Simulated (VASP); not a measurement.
MoS2: single point with PBEsol

The system is MoS2.

```xyz
6
Lattice="3.2670 0.0000 0.0000 -1.6335 2.8293 0.0000 0.0000 0.0000 12.2830" Properties=species:S:1:pos:R:3 pbc="T T T"
Mo    1.6335    0.9431    3.0708
Mo    0.0000    1.8862    9.2123
S     1.6335    0.9431    7.6982
S     0.0000    1.8862    4.5848
S     1.6335    0.9431   10.7264
S     0.0000    1.8862    1.5567
```

This cell differs from its parent crystal: biaxial strain in the a-b plane: +4.0 %.

```json
{
  "Program": "VASP 6.6.1",
  "Task": "single point",
  "Functional": "PBEsol",
  "Potentials or basis": "VASP PAW PBE potentials, release 64 (Mo_sv, S)",
  "Cutoff": "520 eV",
  "k mesh": "12 × 12 × 2",
  "Occupations": "gaussian, width 0.02 eV",
  "Spin": "no spin polarisation",
  "Dipole correction": "no",
  "Further INCAR settings": "ALGO = Normal; EDIFF = 1e-07; NBANDS = 35"
}
```

```json
{"Pressure": "-6.1 GPa", "Largest force": "0.072 eV/Å", "Band gap on the k mesh": "0.37 eV (least direct gap 1.33 eV)"}
```

Forces in eV/Å, atoms in the order of the input:
```
Mo   0.000  0.000  0.000
Mo   0.000  0.000  0.000
S    0.000  0.000 -0.072
S    0.000  0.000  0.072
S    0.000  0.000  0.072
S    0.000  0.000 -0.072
```

Stress tensor (GPa, compression positive):
```
-9.49  0.00  0.00
 0.00 -9.49  0.00
 0.00  0.00  0.74
```

Levels at points of the mesh, in eV from the valence-band top:
```csv
k point,band 22,band 23,band 24,band 25,band 26,band 27,band 28,band 29,band 30,band 31
"(0.00, 0.00, 0.00)",-2.63,-2.63,-1.13,-0.95,0.00,1.67,1.67,1.69,1.69,1.98
"(0.50, 0.00, 0.00)",-2.39,-2.24,-2.08,-1.60,-1.42,1.02,1.07,1.48,1.62,2.56
"(0.00, 0.00, 0.50)",-2.65,-2.40,-2.40,-0.22,-0.22,1.68,1.68,1.68,1.68,2.06
"(0.50, 0.00, 0.50)",-2.53,-2.16,-2.16,-1.50,-1.50,1.04,1.04,1.56,1.56,2.89
```

It took 81 s on 1 thread of Intel(R) Xeon(R) Platinum 8488C (Sapphire Rapids) (shared host), peak memory 0.29 GiB.

Caveat: the cell differs from its parent crystal (biaxial strain in the a-b plane: +4.0 %); the stress differs along the axes, from -9 to 1 GPa; the PAW data sets were made with another functional, which shifts forces and pressure a little; this functional lacks dispersion, which binds layers or chains, so the pressure and a relaxed spacing across them are unreliable. A k mesh can miss the band edges.
